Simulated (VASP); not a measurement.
# MgNb2O4 (P-3m1) in VASP: relaxation of cell and atoms with PBE

Aim: the relaxation of cell and atoms of MgNb2O4 with PBE.

Everything below comes from runs of VASP 6.6.1. Logs are shortened: lines on timing, memory, paths and dates and some standing lists are left out, and cuts for length are marked.

### Step 1. The cell of the first run

Symmetry: P-3m1, No. 164, trigonal system. Conventional cell: a = 2.950 Å, b = 2.950 Å, c = 10.600 Å, α = 90.00°, β = 90.00°, γ = 120.00°. Mg (site symmetry -3m) has 6 O at 2.18 Å and 6 Mg at 2.95 Å within 3.0 Å. Within 2.8 Å of Nb (site symmetry 3m) lie 6 O at 2.14 Å. Within 2.8 Å of O (site symmetry 3m) lie 3 Nb at 2.14 Å and 3 Mg at 2.18 Å and 1 O at 2.59 Å. Within 2.8 Å of O (site symmetry 3m) lie 3 Nb at 2.14 Å and 1 O at 2.59 Å.

### Step 2. Relaxation of cell and atoms, PBE

Contents of INCAR:

```
PREC     = Accurate       # precision mode
ENCUT    = 600            # plane-wave cutoff, eV
EDIFF    = 1E-7           # SCF threshold, eV
ISMEAR   = 0              # smearing method
SIGMA    = 0.15           # smearing width, eV
LREAL    = False          # projectors in reciprocal space
LASPH    = True           # aspherical terms in the spheres
NELM     = 120            # most SCF steps
ALGO     = Normal         # electronic algorithm
ISIF     = 3              # what is computed and relaxed
LWAVE    = False          # write WAVECAR
LCHARG   = False          # write CHGCAR
GGA      = PE             # functional
IBRION   = 2              # ionic algorithm
NSW      = 36             # ionic steps
EDIFFG   = -0.08          # ionic threshold
GGA_COMPAT= False        
NELMIN   = 4
```

Contents of KPOINTS:

```
Automatic mesh
0
Gamma
  5 5 1
```

Contents of POSCAR:

```
MgNb2O4
1.0
    2.9500000000      0.0000000000      0.0000000000
   -1.4750000000      2.5547749400      0.0000000000
    0.0000000000      0.0000000000     10.6000000000
Mg Nb O
1 2 4
Direct
    0.0000000000      0.0000000000      0.0000000000
    0.6666666700      0.3333333300      0.2500000000
    0.3333333300      0.6666666700      0.7500000000
    0.3333333300      0.6666666700      0.1280000000
    0.3333333300      0.6666666700      0.3720000000
    0.6666666700      0.3333333300      0.6280000000
    0.6666666700      0.3333333300      0.8720000000
```

Potentials or basis: VASP PAW PBE potentials, release 64 (Mg, Nb_sv, O).

Run with:

```console
$ cat potpaw_PBE.64/Mg/POTCAR potpaw_PBE.64/Nb_sv/POTCAR potpaw_PBE.64/O/POTCAR > POTCAR
$ mpirun -np 1 vasp_std > vasp.out
```

OUTCAR:

```text
PREC = Accurate
   ENCUT = 600
   EDIFF = 1E-7
   ISMEAR = 0
   LREAL = False
   LASPH = True
   NELM = 120
   ISIF = 3
   GGA = PE
   IBRION = 2
   NSW = 36
   EDIFFG = -0.08
   NELMIN = 4

 ion  position               nearest neighbor table
   1  0.000  0.000  0.000-   4 2.18   7 2.18   4 2.18   7 2.18   7 2.18   4 2.18   2 3.15   3 3.15
                             3 3.15   2 3.15   3 3.15   2 3.15
   2  0.667  0.333  0.250-   4 2.14   5 2.14   4 2.14   5 2.14   4 2.14   5 2.14   1 3.15   1 3.15
                             1 3.15
   3  0.333  0.667  0.750-   6 2.14   7 2.14   6 2.14   7 2.14   6 2.14   7 2.14   1 3.15   1 3.15
                             1 3.15
   4  0.333  0.667  0.128-   2 2.14   2 2.14   2 2.14   1 2.18   1 2.18   1 2.18
   5  0.333  0.667  0.372-   2 2.14   2 2.14   2 2.14
   6  0.667  0.333  0.628-   3 2.14   3 2.14   3 2.14
   7  0.667  0.333  0.872-   3 2.14   3 2.14   3 2.14   1 2.18   1 2.18   1 2.18

  LATTYP: Found a hexagonal cell.
 ALAT       =     2.9500000000
 C/A-ratio  =     3.5932203390

  Lattice vectors:

 A1 = (   2.9500000000,   0.0000000000,   0.0000000000)
 A2 = (  -1.4750000000,   2.5547749400,   0.0000000000)
 A3 = (   0.0000000000,   0.0000000000,  10.6000000000)

Analysis of symmetry for initial positions (statically):
=====================================================================
 Subroutine PRICEL returns:
 Original cell was already a primitive cell.

 Routine SETGRP: Setting up the symmetry group for a
 hexagonal supercell.

 Subroutine GETGRP returns: Found 12 space group operations
 (whereof 12 operations were pure point group operations)
 out of a pool of 24 trial point group operations.

The static configuration has the point symmetry D_3d.

Analysis of symmetry for dynamics (positions and initial velocities):
=====================================================================
 Subroutine PRICEL returns:
 Original cell was already a primitive cell.

 Routine SETGRP: Setting up the symmetry group for a
 hexagonal supercell.

 Subroutine GETGRP returns: Found 12 space group operations
 (whereof 12 operations were pure point group operations)
 out of a pool of 24 trial point group operations.

The dynamic configuration has the point symmetry D_3d.

 Subroutine INISYM returns: Found 12 space group operations
 (whereof 12 operations are pure point group operations),
 and found     1 'primitive' translations

----------------------------------------------------------------------------------------

                                     Primitive cell

  volume of cell :      79.8878

  direct lattice vectors                    reciprocal lattice vectors
     2.950000000  0.000000000  0.000000000     0.338983051  0.195711956  0.000000000
    -1.475000000  2.554774940  0.000000000     0.000000000  0.391423911  0.000000000
     0.000000000  0.000000000 10.600000000     0.000000000  0.000000000  0.094339623

  length of vectors
     2.950000000  2.949999999 10.600000000     0.391423911  0.391423911  0.094339623

  position of ions in fractional coordinates (direct lattice)
     0.000000000  0.000000000  0.000000000
     0.666666670  0.333333330  0.250000000
     0.333333330  0.666666670  0.750000000
     0.333333330  0.666666670  0.128000000
     0.333333330  0.666666670  0.372000000
     0.666666670  0.333333330  0.628000000
     0.666666670  0.333333330  0.872000000

  ion indices of the primitive-cell ions
   primitive index   ion index
                 1           1
                 2           2
                 3           3
                 4           4
                 5           5
                 6           6
                 7           7

----------------------------------------------------------------------------------------

 KPOINTS: Automatic mesh

Automatic generation of k-mesh.
 Grid dimensions read from file:
 generate k-points for:    5    5    1

 Generating k-lattice:

  Cartesian coordinates                     Fractional coordinates (reciprocal lattice)
     0.067796610  0.039142391  0.000000000     0.200000000 -0.000000000  0.000000000
     0.000000000  0.078284782  0.000000000     0.000000000  0.200000000  0.000000000
     0.000000000  0.000000000  0.094339623     0.000000000  0.000000000  1.000000000

  Length of vectors
     0.078284782  0.078284782  0.094339623

  Shift w.r.t. Gamma in fractional coordinates (k-lattice)
     0.000000000  0.000000000  0.000000000

 Subroutine IBZKPT returns following result:
 ===========================================

 Found      5 irreducible k-points:

 Following reciprocal coordinates:
            Coordinates               Weight
  0.000000  0.000000  0.000000      1.000000
  0.200000  0.000000  0.000000      6.000000
  0.400000  0.000000  0.000000      6.000000
  0.200000  0.200000  0.000000      6.000000
  0.400000  0.200000  0.000000      6.000000
   k-points           NKPTS =      5   k-points in BZ     NKDIM =      5   number of bands    NBANDS=     31
   number of dos      NEDOS =    301   number of ions     NIONS =      7
   total plane-waves  NPLWV =  51840
   dimension x,y,z NGX =    24 NGY =   24 NGZ =   90
   dimension x,y,z NGXF=    48 NGYF=   48 NGZF=  180
   ions per type =               1   2   4
   NGX,Y,Z   is equivalent  to a cutoff of  13.53, 13.53, 14.12 a.u.
   NGXF,Y,Z  is equivalent  to a cutoff of  27.05, 27.05, 28.23 a.u.
 SYSTEM =  unknown system
   PREC   = accura    normal or accurate (medium, high low for compatibility)
   ISTART =      0    job   : 0-new  1-cont  2-samecut
   ICHARG =      2    charge: 1-file 2-atom 10-const
   ISPIN  =      1    spin polarized calculation?
   LNONCOLLINEAR =      F non collinear calculations
   LSORBIT =      F    spin-orbit coupling
   LASPH  =      T    aspherical Exc in radial PAW
   ENCUT  =  600.0 eV  44.10 Ry    6.64 a.u.   5.89  5.89 21.17*2*pi/ulx,y,z
   NELM   =    120;   NELMIN=  4; NELMDL= -5     # of ELM steps
   EDIFF  = 0.1E-06   stopping-criterion for ELM
   LREAL  =      F    real-space projection
   EDIFFG = -.8E-01   stopping-criterion for IOM
   NSW    =     36    number of steps for IOM
   IBRION =      2    ionic relax: 0-MD 1-quasi-New 2-CG
   NFREE  =      1    steps in history (QN), initial steepest desc. (CG)
   ISIF   =      3    stress and relaxation
   ISYM   =      2    0-nonsym 1-usesym 2-fastsym
   POTIM  = 0.5000    time-step for ionic-motion
   TEBEG  =    0.0;   TEEND  =   0.0 temperature during run
   PSTRESS=    0.0 pullay stress
   NELECT =      52.0000    total number of electrons
   NUPDOWN=      -1.0000    fix difference up-down
   EMIN   =  10.00;   EMAX   =-10.00  energy-range for DOS
   EFERMI =   0.00;   METHOD = LEGACY
   ISMEAR =     0;   SIGMA  =   0.15  broadening in eV -4-tet -1-fermi 0-gaus
   EFERMI_NEDOS =   21; number of points for ismear=-14 and -15
   IALGO  =     38    algorithm
   IMIX   =      4    mixing-type and parameters
     AMIX     =   0.40;   BMIX     =  1.00
     AMIX_MAG =   1.60;   BMIX_MAG =  1.00
  volume/ion in A,a.u.               =      11.41        77.02
  Fermi-wavevector in a.u.,A,eV,Ry     =   1.418782  2.681110 27.387756  2.012943
  Thomas-Fermi vector in A             =   2.539872
   LORBIT       =      0    0 simple, 1 ext, 2 COOP (PROOUT), +10 PAW based schemes
   GGA     = PE    functional components
   LHFCALC =     F    Hartree Fock is set to
   AEXX    =    0.0000 exact exchange contribution
   IVDW    =     0    specifies the selected vdW correction
   LEPSILON=     F    determine dielectric tensor
   LRPA    =     F    only Hartree local field effects (RPA)
 conjugate gradient relaxation of ions
 non-spin polarized calculation
 Gauss-broadening in eV      SIGMA  =   0.15
  energy-cutoff  :      600.00
  volume of cell :       79.89
 maximum number of plane-waves:      2684
 NGX is ok and might be reduce to    24
   NGX = 11   NGY = 11   NGZ = 43

--------------------------------------- Ionic step        1  -------------------------------------------

 number of electron      52.0000012 magnetization

 Free energy of the ion-electron system (eV)
  ---------------------------------------------------
  ext. energy  EPLUGINS =         0.00000000
  ---------------------------------------------------
  free energy    TOTEN  =       -56.91094885 eV

  energy without entropy =      -56.90449662  energy(sigma->0) =      -56.90772274

------------------------ aborting loop because EDIFF is reached ----------------------------------------

  FORCE on cell =-STRESS in cart. coord.  units (eV):
  Direction    XX          YY          ZZ          XY          YZ          ZX
  --------------------------------------------------------------------------------------
  -------------------------------------------------------------------------------------
  Total        2.1344005      2.1344005     -1.5008433     -0.0000000      0.0000000      0.0000000
  in kB       42.8061307     42.8061306    -30.0999248     -0.0000000      0.0000000      0.0000000
  external PRESSURE =      18.5041122 kB  Pullay stress =       0.0000000 kB
[... 104 lines left out ...]
  FREE ENERGIE OF THE ION-ELECTRON SYSTEM (eV)
  ---------------------------------------------------
  free  energy   TOTEN  =       -57.8900936947 eV

  energy  without entropy=      -57.8875761541  energy(sigma->0) =      -57.88883492

[... ionic steps 4 to 7 ...]

--------------------------------------- Ionic step        8  -------------------------------------------

 number of electron      51.9999995 magnetization

------------------------ aborting loop because EDIFF is reached ----------------------------------------
[... 77 lines left out ...]
--------------------------------------- Ionic step       10  -------------------------------------------

 number of electron      51.9999996 magnetization

 Free energy of the ion-electron system (eV)
  ---------------------------------------------------
  ext. energy  EPLUGINS =         0.00000000
  ---------------------------------------------------
  free energy    TOTEN  =       -57.96118130 eV

  energy without entropy =      -57.96108240  energy(sigma->0) =      -57.96113185

 E-fermi :   9.0764     XC(G=0): -11.4117

 val. band max:        8.7653756375   @ k =   0.0000   0.0000   0.0000
 cond. band min:       9.4168211289   @ k =   0.0000   0.0000   0.0000
 fundamental gap:      0.6514454914
 Fermi energy:         9.0763553066

 k-point     1 :       0.0000    0.0000    0.0000
  band No.  band energies     occupation
      1     -47.7606      2.00000
      2     -47.7606      2.00000
      3     -24.1055      2.00000
      4     -24.1009      2.00000
      5     -23.2797      2.00000
      6     -23.2797      2.00000
[... 23 lines left out ...]
     30       9.6193      0.00000
     31       9.6193      0.00000

 k-point     2 :       0.2000    0.0000    0.0000
  band No.  band energies     occupation
      1     -47.7096      2.00000
      2     -47.7096      2.00000
      3     -24.0057      2.00000
      4     -24.0025      2.00000
      5     -23.7004      2.00000
      6     -23.6999      2.00000
[... 23 lines left out ...]
     30       9.9764      0.00000
     31      10.7082      0.00000

 k-point     3 :       0.4000    0.0000    0.0000
  band No.  band energies     occupation
      1     -47.6259      2.00000
      2     -47.6259      2.00000
      3     -24.3373      2.00000
      4     -24.3370      2.00000
      5     -23.8284      2.00000
      6     -23.8271      2.00000
[... 23 lines left out ...]
     30      11.2647      0.00000
     31      11.2700      0.00000

 k-point     4 :       0.2000    0.2000    0.0000
  band No.  band energies     occupation
      1     -47.6420      2.00000
      2     -47.6420      2.00000
      3     -24.1231      2.00000
      4     -24.1228      2.00000
      5     -23.8601      2.00000
      6     -23.8583      2.00000
[... 23 lines left out ...]
     30      11.0355      0.00000
     31      11.2178      0.00000

 k-point     5 :       0.4000    0.2000    0.0000
  band No.  band energies     occupation
      1     -47.5998      2.00000
      2     -47.5998      2.00000
      3     -24.3140      2.00000
      4     -24.3139      2.00000
      5     -23.7800      2.00000
      6     -23.7797      2.00000
[... 57 lines left out ...]
  FREE ENERGIE OF THE ION-ELECTRON SYSTEM (eV)
  ---------------------------------------------------
  free  energy   TOTEN  =       -57.9611812988 eV

  energy  without entropy=      -57.9610824008  energy(sigma->0) =      -57.96113185

 reached required accuracy - stopping structural energy minimisation
```

It took 3.8 min on 1 thread of Intel Xeon 8481C, shared host; peak memory 0.23 GiB.

What came out:

```yaml
Free_energy: -57.9612 eV
Relaxed_volume: 11.41 Å³/atom
Relaxed_cell: a = 2.970 Å, b = 2.970 Å, c = 10.455 Å, α = 90.00°, β = 90.00°, γ = 120.00°
Space_group_after_relaxing_to_0.1_Å: P-3m1 (No. 164)
Energy_gained_by_relaxing: 150.0 meV/atom
Ionic_steps: 10
Pressure_after_relaxing: 0.0 GPa
Largest_force_after_relaxing: 0.070 eV/Å
Band_gap_on_the_k_mesh: 0.65 eV
```

Forces in eV/Å, atoms in the order of the input:
```
Mg   0.000  0.000  0.000
Nb   0.000  0.000  0.004
Nb   0.000  0.000 -0.004
O    0.000  0.000 -0.011
O    0.000  0.000 -0.070
O    0.000  0.000  0.070
O    0.000  0.000  0.011
```

Stress tensor (GPa, compression positive):
```
 0.04  0.00  0.00
 0.00  0.04  0.00
 0.00  0.00 -0.06
```

Step by step:
```csv
step,energy change (eV),largest force (eV/Å),pressure (GPa),volume (Å³)
1,0.0000,5.0776,1.85,79.89
2,0.1276,5.2288,9.59,81.40
3,-0.9791,0.8764,1.23,80.59
4,-0.9792,0.8269,1.30,80.60
5,-1.0252,0.2299,-3.74,81.63
6,-1.0265,0.2593,-3.06,81.48
7,-1.0484,0.1752,0.42,79.70
8,-1.0490,0.1654,-0.09,79.95
9,-1.0501,0.0898,0.04,79.82
10,-1.0502,0.0704,0.00,79.85
```

Final structure:
```xyz
7
Lattice="2.9698 0.0000 0.0000 -1.4849 2.5719 0.0000 0.0000 0.0000 10.4547" Properties=species:S:1:pos:R:3 pbc="T T T"
Mg    0.0000    0.0000    0.0000
Nb    1.4849    0.8573    2.7031
Nb    0.0000    1.7146    7.7516
O     0.0000    1.7146    1.1997
O     0.0000    1.7146    3.8570
O     1.4849    0.8573    6.5977
O     1.4849    0.8573    9.2549
```

Levels at points of the mesh, in eV from the valence-band top:
| k point | band 24 | band 25 | band 26 | band 27 | band 28 | band 29 |
| --- | --- | --- | --- | --- | --- | --- |
| (0.00, 0.00, 0.00) | -4.56 | -0.36 | 0.00 | 0.65 | 0.77 | 0.77 |

Caveat: the k points lie up to 0.60 Å⁻¹ apart in the final cell; the relaxation stopped at a loose force limit of 0.08 eV/Å, so its end isn't a converged minimum.
